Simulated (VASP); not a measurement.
# AlNi (P4/mmm) in VASP: further runs

AlNi is run at these levels: PBEsol; tasks: relaxation of cell and atoms, single point.

Everything below comes from runs of VASP 6.6.1. Logs are shortened: lines on timing, memory, paths and dates and some standing lists are left out, and cuts for length are marked.

### Step 1. The cell of the first run

It takes space group P4/mmm (No. 123, tetragonal). Conventional cell: a = 2.877 Å, b = 2.877 Å, c = 2.888 Å, α = 90.00°, β = 90.00°, γ = 90.00°. Al (site symmetry 4/mmm) has 8 Ni at 2.49 Å and 6 Al at 2.88 to 2.89 Å within 3.3 Å. Within 3.3 Å of Ni (site symmetry 4/mmm) lie 8 Al at 2.49 Å and 6 Ni at 2.88 to 2.89 Å.

### Step 2. Relaxation of cell and atoms, PBEsol, target pressure -2 GPa, at which the enthalpy is minimised

INCAR

```
PREC     = Accurate       # precision mode
ENCUT    = 600            # plane-wave cutoff, eV
EDIFF    = 1E-6           # SCF threshold, eV
ISMEAR   = 0              # smearing method
SIGMA    = 0.1            # smearing width, eV
LREAL    = False          # projectors in reciprocal space
LASPH    = True           # aspherical terms in the spheres
NELM     = 100            # most SCF steps
ALGO     = Fast           # electronic algorithm
ISIF     = 3              # what is computed and relaxed
LWAVE    = False          # write WAVECAR
LCHARG   = False          # write CHGCAR
GGA      = PS             # functional
IBRION   = 2              # ionic algorithm
NSW      = 70             # ionic steps
EDIFFG   = -0.008         # ionic threshold
PSTRESS  = -20.0
```

KPOINTS

```
regular mesh
0
Gamma
  16 16 14
```

POSCAR

```
AlNi
1.0
    2.0343045752     -2.0343264158      0.0000000000
    2.0343045752      2.0343264158      0.0000000000
    0.0000000000      0.0000000000      2.8878297933
Al Ni
1 1
Direct
    0.0000000000      0.0000000000      0.0000000000
    0.5000000000      0.5000000000      0.5000000000
```

Potentials or basis: VASP PAW PBE potentials, release 64 (Al, Ni).

The run is started by

```console
> cat potpaw_PBE.64/Al/POTCAR potpaw_PBE.64/Ni/POTCAR > POTCAR
> mpirun -np 1 vasp_std > vasp.out
```

OUTCAR:

```text
PREC = Accurate
   ENCUT = 600
   EDIFF = 1E-6
   ISMEAR = 0
   LREAL = False
   LASPH = True
   NELM = 100
   ISIF = 3
   GGA = PS
   IBRION = 2
   NSW = 70
   EDIFFG = -0.008
   PSTRESS = -20.0

 ion  position               nearest neighbor table
   1  0.000  0.000  0.000-   2 2.49   2 2.49   2 2.49   2 2.49   2 2.49   2 2.49   2 2.49   2 2.49

   2  0.500  0.500  0.500-   1 2.49   1 2.49   1 2.49   1 2.49   1 2.49   1 2.49   1 2.49   1 2.49

  LATTYP: Found a base centered orthorhombic cell.
 ALAT       =     4.0686091504
 B/A-ratio  =     1.0000107362
 C/A-ratio  =     0.7097830454

  Lattice vectors:

 A1 = (   2.0343045752,  -2.0343264158,   0.0000000000)
 A2 = (   2.0343045752,   2.0343264158,   0.0000000000)
 A3 = (   0.0000000000,   0.0000000000,   2.8878297933)

Analysis of symmetry for initial positions (statically):
=====================================================================
 Subroutine PRICEL returns:
 Original cell was already a primitive cell.

 Routine SETGRP: Setting up the symmetry group for a
 base centered orthorhombic supercell.

 Subroutine GETGRP returns: Found  8 space group operations
 (whereof  8 operations were pure point group operations)
 out of a pool of  8 trial point group operations.

The static configuration has the point symmetry D_2h.

Analysis of symmetry for dynamics (positions and initial velocities):
=====================================================================
 Subroutine PRICEL returns:
 Original cell was already a primitive cell.

 Routine SETGRP: Setting up the symmetry group for a
 base centered orthorhombic supercell.

 Subroutine GETGRP returns: Found  8 space group operations
 (whereof  8 operations were pure point group operations)
 out of a pool of  8 trial point group operations.

The dynamic configuration has the point symmetry D_2h.

 Subroutine INISYM returns: Found  8 space group operations
 (whereof  8 operations are pure point group operations),
 and found     1 'primitive' translations

----------------------------------------------------------------------------------------

                                     Primitive cell

  volume of cell :      23.9022

  direct lattice vectors                    reciprocal lattice vectors
     2.034304575 -2.034326416  0.000000000     0.245784238 -0.245781599  0.000000000
     2.034304575  2.034326416  0.000000000     0.245784238  0.245781599  0.000000000
     0.000000000  0.000000000  2.887829793     0.000000000  0.000000000  0.346280796

  length of vectors
[... 92 lines left out ...]
   PSTRESS=  -20.0 pullay stress
   NELECT =      13.0000    total number of electrons
   NUPDOWN=      -1.0000    fix difference up-down
   EMIN   =  10.00;   EMAX   =-10.00  energy-range for DOS
   EFERMI =   0.00;   METHOD = LEGACY
   ISMEAR =     0;   SIGMA  =   0.10  broadening in eV -4-tet -1-fermi 0-gaus
   EFERMI_NEDOS =   21; number of points for ismear=-14 and -15
   IALGO  =     68    algorithm
   IMIX   =      4    mixing-type and parameters
     AMIX     =   0.40;   BMIX     =  1.00
     AMIX_MAG =   1.60;   BMIX_MAG =  1.00
  volume/ion in A,a.u.               =      11.95        80.65
  Fermi-wavevector in a.u.,A,eV,Ry     =   1.336318  2.525275 24.296554  1.785746
  Thomas-Fermi vector in A             =   2.464954
   LORBIT       =      0    0 simple, 1 ext, 2 COOP (PROOUT), +10 PAW based schemes
   GGA     = PS    functional components
   LHFCALC =     F    Hartree Fock is set to
   AEXX    =    0.0000 exact exchange contribution
   IVDW    =     0    specifies the selected vdW correction
   LEPSILON=     F    determine dielectric tensor
   LRPA    =     F    only Hartree local field effects (RPA)
 conjugate gradient relaxation of ions
 non-spin polarized calculation
 RMM-DIIS sequential band-by-band and
 Gauss-broadening in eV      SIGMA  =   0.10
  energy-cutoff  :      600.00
  volume of cell :       23.90
 maximum number of plane-waves:       840
   NGX = 11   NGY = 11   NGZ = 11

--------------------------------------- Ionic step        1  -------------------------------------------

 number of electron      13.0000015 magnetization

 Free energy of the ion-electron system (eV)
  ---------------------------------------------------
  ext. energy  EPLUGINS =         0.00000000
  ---------------------------------------------------
  free energy    TOTEN  =       -11.58459116 eV

  energy without entropy =      -11.58096050  energy(sigma->0) =      -11.58277583

------------------------ aborting loop because EDIFF is reached ----------------------------------------

  FORCE on cell =-STRESS in cart. coord.  units (eV):
  Direction    XX          YY          ZZ          XY          YZ          ZX
  --------------------------------------------------------------------------------------
  -------------------------------------------------------------------------------------
  Total       -0.4656659     -0.4660135     -0.4630274     -0.0000000      0.0000000      0.0000000
  in kB      -31.2138128    -31.2371140    -31.0369540     -0.0000000      0.0000000      0.0000000
  external PRESSURE =     -11.1626269 kB  Pullay stress =     -20.0000000 kB
[... 25 lines left out ...]
--------------------------------------- Ionic step        2  -------------------------------------------

 number of electron      13.0000013 magnetization

 E-fermi :  10.0519     XC(G=0): -12.2268

 val. band max:       10.0336656811   @ k =  -0.2500   0.0625   0.3571
 cond. band min:      10.0711247033   @ k =   0.1875   0.1250   0.3571
 fundamental gap:      0.0374590222
 Fermi energy:        10.0519248333

 k-point     1 :       0.0000    0.0000    0.0000
  band No.  band energies     occupation
      1      -1.1602      2.00000
      2       6.7671      2.00000
      3       6.7680      2.00000
      4       8.4941      2.00000
      5       8.4941      2.00000
      6       8.5030      2.00000
      7      15.5201      0.00000
      8      15.6585      0.00000
      9      15.6585      0.00000
     10      18.2337      0.00000
[... 336 lines left out ...]
--------------------------------------- Ionic step        3  -------------------------------------------

 number of electron      13.0000014 magnetization

 Free energy of the ion-electron system (eV)
  ---------------------------------------------------
  ext. energy  EPLUGINS =         0.00000000
  ---------------------------------------------------
  free energy    TOTEN  =       -11.58716228 eV

  energy without entropy =      -11.58355436  energy(sigma->0) =      -11.58535832

 E-fermi :   9.9819     XC(G=0): -12.2010

 val. band max:        9.9627405539   @ k =  -0.2500   0.0625   0.3571
 cond. band min:       9.9993350385   @ k =   0.1875   0.1250   0.3571
 fundamental gap:      0.0365944847
 Fermi energy:         9.9818599195

 k-point     1 :       0.0000    0.0000    0.0000
  band No.  band energies     occupation
      1      -1.1916      2.00000
      2       6.7227      2.00000
      3       6.7235      2.00000
      4       8.4349      2.00000
      5       8.4349      2.00000
      6       8.4436      2.00000
      7      15.4282      0.00000
      8      15.5649      0.00000
      9      15.5649      0.00000
     10      18.1462      0.00000
[... 332 lines left out ...]
  energy  without entropy=      -11.5835543573  energy(sigma->0) =      -11.58535832

  enthalpy is  TOTEN    =       -11.8835210317 eV   P V=       -0.2963587564

 reached required accuracy - stopping structural energy minimisation
```

OSZICAR:

```text
N       E                     dE             d eps       ncg     rms          rms(c)
DAV:   1     0.413191772582E+02    0.41319E+02   -0.62656E+03 11736   0.153E+03
[... 28 lines left out ...]
DAV:   1    -0.115947336947E+02   -0.63416E-02   -0.97986E-02 12876   0.598E+00    0.797E-01
RMM:   2    -0.116019907535E+02   -0.72571E-02   -0.94564E-02 11680   0.477E+00    0.103E+00
RMM:   3    -0.115873433445E+02    0.14647E-01   -0.33001E-02 11680   0.343E+00    0.155E-01
RMM:   4    -0.115871945988E+02    0.14875E-03   -0.47274E-04 11680   0.305E-01    0.599E-02
RMM:   5    -0.115871581087E+02    0.36490E-04   -0.16056E-04 11683   0.193E-01    0.596E-03
RMM:   6    -0.115871626173E+02   -0.45086E-05   -0.18918E-05 11630   0.565E-02    0.108E-02
RMM:   7    -0.115871622753E+02    0.34195E-06   -0.77202E-06 11113   0.409E-02
   3 F= -.11883521E+02 E0= -.11881717E+02  d E =-.558183E-03
```

It took 5.6 min on 1 thread of AMD EPYC 7R13, shared host; peak memory 0.33 GiB.

Results:

```
Free energy                                                : -11.5872 eV
Relaxed volume                                             : 11.87 Å³/atom
Relaxed cell                                               : a = 2.870 Å, b = 2.870 Å, c = 2.881 Å, α = 90.00°, β = 90.00°, γ = 90.00°
Space group after relaxing (to 0.1 Å)                      : Pm-3m (No. 221)
Energy change on relaxing (the run minimises the enthalpy) : -1.3 meV/atom
Ionic steps                                                : 3
Pressure after relaxing                                    : -2.0 GPa
Band gap on the k mesh                                     : zero (an odd number of electrons rules out a gap without spin polarisation)
```

The path:
| step | energy change (eV) | largest force (eV/Å) | pressure (GPa) | volume (Å³) |
| --- | --- | --- | --- | --- |
| 1 | 0.0000 | 0.0000 | -3.12 | 23.90 |
| 2 | -0.0038 | 0.0000 | -1.12 | 23.62 |
| 3 | -0.0026 | 0.0000 | -2.04 | 23.74 |

Final structure:
```yaml
crystal:
  lattice:
    - [2.02970, -2.02971, 0.00000]
    - [2.02970, 2.02971, 0.00000]
    - [0.00000, 0.00000, 2.88139]
  atoms:
    - { symbol: Al, position: [0.00000, 0.00000, 0.00000] }
    - { symbol: Ni, position: [0.50000, 0.50000, 0.50000] }
```

Caveat: the cell is relaxed towards a set pressure, so the run minimises the enthalpy, not the energy; the PAW data sets were made with another functional, which shifts forces and pressure a little. Spin polarisation is off, so any magnetic state and its effect on volume and gap are missing.

[end of part 1 of 2]

The gap in the log of VASP goes by the Fermi energy; the results here count the filled bands.